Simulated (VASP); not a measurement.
# GaN (F-43m) in VASP: a series of runs, part 2 of 2

VASP 6.6.1. The steps go on from the part before.

## (4) Relaxation of cell and atoms, r2SCAN (11.67 Å³/atom)

This run uses another cell than the first one, of 11.67 Å³/atom.

File POSCAR:

```
GaN
1.0
    0.0000000000      2.2684248875      2.2684248875
    2.2684248875      0.0000000000      2.2684248875
    2.2684248875      2.2684248875      0.0000000000
Ga N
1 1
Direct
    0.0000000000      0.0000000000      0.0000000000
    0.2500000000      0.2500000000      0.2500000000
```

File INCAR.step1:

```
ALGO = Normal ; EDIFF = 1E-7
EDIFFG = -0.002 ; EFERMI = MIDGAP
ENCUT = 840 ; GGA_COMPAT = False
IBRION = 2 ; ISIF = 3
ISMEAR = 0 ; LASPH = True
LCHARG = False ; LMIXTAU = True
LREAL = False ; LWAVE = False
METAGGA = R2SCAN ; NELM = 120
NELMIN = 4 ; NSW = 80
POTIM = 0.5 ; PREC = Accurate
SIGMA = 0.03
```

File INCAR.step4:

```
ALGO = Normal ; EDIFF = 1E-7
EFERMI = MIDGAP ; ENCUT = 840
GGA_COMPAT = False ; ISIF = 2
ISMEAR = 0 ; LASPH = True
LCHARG = False ; LMIXTAU = True
LREAL = False ; LWAVE = False
METAGGA = R2SCAN ; NELM = 120
PREC = Accurate ; SIGMA = 0.03
```

File KPOINTS:

```
Automatic mesh
0
Gamma
  10 10 10
  0 0 0
```

Potentials or basis: VASP PAW PBE potentials, release 64 (Ga_d, N).

Command:

```bash
$ cat potpaw_PBE.64/Ga_d/POTCAR potpaw_PBE.64/N/POTCAR > POTCAR
$ cp INCAR.step1 INCAR
$ cp POSCAR.step1 POSCAR
$ mpirun -np 1 vasp_std > vasp.out
$ cp CONTCAR POSCAR
$ mpirun -np 1 vasp_std > vasp.out
$ cp CONTCAR POSCAR
$ mpirun -np 1 vasp_std > vasp.out
$ cp CONTCAR POSCAR
$ cp INCAR.step4 INCAR
$ mpirun -np 1 vasp_std > vasp.out
```

OUTCAR:

```text
EDIFF = 1E-7
   EFERMI = MIDGAP
   ENCUT = 840
   ISIF = 2
   ISMEAR = 0
   LASPH = True
   LREAL = False
   METAGGA = R2SCAN
   NELM = 120
   PREC = Accurate

 ion  position               nearest neighbor table
   1  0.000  0.000  0.000-   2 1.95   2 1.95   2 1.95   2 1.95
   2  0.250  0.250  0.250-   1 1.95   1 1.95   1 1.95   1 1.95

  LATTYP: Found a face centered cubic cell.
 ALAT       =     4.5067983658

  Lattice vectors:

[... 574 lines left out ...]

 [... further k-points ...]

------------------------ aborting loop because EDIFF is reached ----------------------------------------

  FORCE on cell =-STRESS in cart. coord.  units (eV):
  Direction    XX          YY          ZZ          XY          YZ          ZX
  --------------------------------------------------------------------------------------
  -------------------------------------------------------------------------------------
  Total        0.0007836      0.0007836      0.0007836     -0.0000000     -0.0000000     -0.0000000
  in kB        0.0548573      0.0548573      0.0548573     -0.0000000     -0.0000000     -0.0000000
  external PRESSURE =       0.0548573 kB  Pullay stress =       0.0000000 kB

 VOLUME and BASIS-vectors are now :
 -----------------------------------------------------------------------------
  energy-cutoff  :      840.00
  volume of cell :       22.88
      direct lattice vectors                 reciprocal lattice vectors
     0.000000000  2.253399183  2.253399183    -0.221887007  0.221887007  0.221887007
     2.253399183  0.000000000  2.253399183     0.221887007 -0.221887007  0.221887007
     2.253399183  2.253399183  0.000000000     0.221887007  0.221887007 -0.221887007

 POSITION                                       TOTAL-FORCE (eV/Angst)
 -----------------------------------------------------------------------------------
      0.00000      0.00000      0.00000         0.000000     -0.000000      0.000000
      1.12670      1.12670      1.12670        -0.000000      0.000000     -0.000000
 -----------------------------------------------------------------------------------
    total drift:                               -0.000000     -0.000000     -0.000000

  FREE ENERGIE OF THE ION-ELECTRON SYSTEM (eV)
  ---------------------------------------------------
  free  energy   TOTEN  =       -21.8976780874 eV

  energy  without entropy=      -21.8976780874  energy(sigma->0) =      -21.89767809
```

OUTCAR.step1:

```text
EDIFF = 1E-7
   EDIFFG = -0.002
   EFERMI = MIDGAP
   ENCUT = 840
   IBRION = 2
   ISIF = 3
   ISMEAR = 0
   LASPH = True
   LREAL = False
[... 791 lines left out ...]
  -------------------------------------------------------------------------------------
  Total       -0.0039106     -0.0039106     -0.0039106      0.0000000      0.0000000      0.0000000
  in kB       -0.2737268     -0.2737268     -0.2737268      0.0000000      0.0000000      0.0000000
  external PRESSURE =      -0.2737268 kB  Pullay stress =       0.0000000 kB
[... 17 lines left out ...]
  FREE ENERGIE OF THE ION-ELECTRON SYSTEM (eV)
  ---------------------------------------------------
  free  energy   TOTEN  =       -21.8977960276 eV

  energy  without entropy=      -21.8977960276  energy(sigma->0) =      -21.89779603

 reached required accuracy - stopping structural energy minimisation
```

OUTCAR.step2:

```text
EDIFF = 1E-7
   EDIFFG = -0.002
   EFERMI = MIDGAP
   ENCUT = 840
   IBRION = 2
   ISIF = 3
   ISMEAR = 0
   LASPH = True
   LREAL = False
[... 681 lines left out ...]
  -------------------------------------------------------------------------------------
  Total        0.0033224      0.0033224      0.0033224     -0.0000000      0.0000000     -0.0000000
  in kB        0.2326353      0.2326353      0.2326353     -0.0000000      0.0000000     -0.0000000
  external PRESSURE =       0.2326353 kB  Pullay stress =       0.0000000 kB
[... 17 lines left out ...]
  FREE ENERGIE OF THE ION-ELECTRON SYSTEM (eV)
  ---------------------------------------------------
  free  energy   TOTEN  =       -21.8976808199 eV

  energy  without entropy=      -21.8976808199  energy(sigma->0) =      -21.89768082

 reached required accuracy - stopping structural energy minimisation
```

It took 12 min on 1 thread of Intel Xeon 6975P-C (Granite Rapids), shared host; peak memory 0.19 GiB.

What came out:

- Free energy: -21.8977 eV
- Relaxed volume: 11.44 Å³/atom
- Relaxed cell: a = 3.187 Å, b = 3.187 Å, c = 3.187 Å, α = 60.00°, β = 60.00°, γ = 60.00°
- Space group after relaxing (to 0.1 Å): F-43m (No. 216)
- Energy gained by relaxing: 2.7 meV/atom
- Ionic steps: 17
- Pressure after relaxing: 0.0 GPa
- Band gap on the k mesh: 2.12 eV

Step by step:
```
step  energy change (eV)  largest force (eV/Å)  pressure (GPa)  volume (Å³)
   1              0.0000                0.0000           -3.69        23.35
   2             -0.0003                0.0000            3.95        22.45
   3             -0.0055                0.0000            0.05        22.88
   4             -0.0055                0.0000           -0.05        22.89
   5             -0.0055                0.0000           -0.03        22.89
   6             -0.0055                0.0000           -0.03        22.89
   7             -0.0055                0.0000           -0.03        22.89
   8             -0.0055                0.0000           -0.03        22.89
   9             -0.0055                0.0000           -0.03        22.89
  10             -0.0055                0.0000           -0.03        22.89
  11             -0.0055                0.0000           -0.03        22.89
  12             -0.0054                0.0000           -0.03        22.89
  13             -0.0054                0.0000            0.04        22.88
  14             -0.0054                0.0000            0.02        22.88
  15             -0.0054                0.0000            0.03        22.88
  16             -0.0054                0.0000           -0.04        22.89
  17             -0.0054                0.0000            0.01        22.88
```

Final structure:
```xyz
2
Lattice="0.0000 2.2534 2.2534 2.2534 0.0000 2.2534 2.2534 2.2534 0.0000" Properties=species:S:1:pos:R:3 pbc="T T T"
Ga    0.0000    0.0000    0.0000
N     1.1267    1.1267    1.1267
```

Levels at points of the mesh, in eV from the valence-band top:
```
           k point  band 6  band 7  band 8  band 9  band 10  band 11  band 12  band 13
(0.00, 0.00, 0.00)  -13.48    0.00    0.00    0.00     2.12    11.00    11.00    11.00
(0.50, 0.00, 0.00)  -12.35   -7.16   -1.00   -1.00     5.16     9.44    11.00    11.00
(0.50, 0.50, 0.00)  -11.97   -6.22   -2.78   -2.78     3.77     7.24    12.58    14.94
```

Caveat: the PAW data sets were made with another functional, which shifts forces and pressure a little.

## (5) Summary

| task | level | potentials or basis | cell | k mesh | cutoff (eV) | smearing | dipole correction | tolerance level | purpose | passes | gap on the mesh (eV) | pressure (GPa) | relaxed volume (Å³/atom) |
| --- | --- | --- | --- | --- | --- | --- | --- | --- | --- | --- | --- | --- | --- |
| single point | r2SCAN+rVV10 | VASP PAW PBE potentials, release 64 (Ga_d, N_h) | a = 3.187 Å, angles 60.0°, 2 atoms | 10 × 10 × 10 | 1460 | fermi-dirac 0.05 eV | no | - | - | - | 2.08 | -1.5 | - |
| relaxation of cell and atoms | r2SCAN | VASP PAW PBE potentials, release 64 (Ga_d, N) | relaxed from a = 3.208 Å, angles 60.0°, 2 atoms | 7 × 7 × 7 | 600 | gaussian 0.03 eV | - | standard | cell | 2 | 2.12 | 0.0 | 11.44 |
| relaxation of cell and atoms | r2SCAN | VASP PAW PBE potentials, release 64 (Ga_d, N) | relaxed from a = 3.208 Å, angles 60.0°, 2 atoms | 10 × 10 × 10 | 840 | gaussian 0.03 eV | - | standard | cell | 3 | 2.12 | 0.0 | 11.44 |

Alike in all rows: no spin polarisation.

Caveats: the PAW data sets were made with another functional, which shifts forces and pressure a little.

Absolute energies hang on the potentials; compare differences alone.
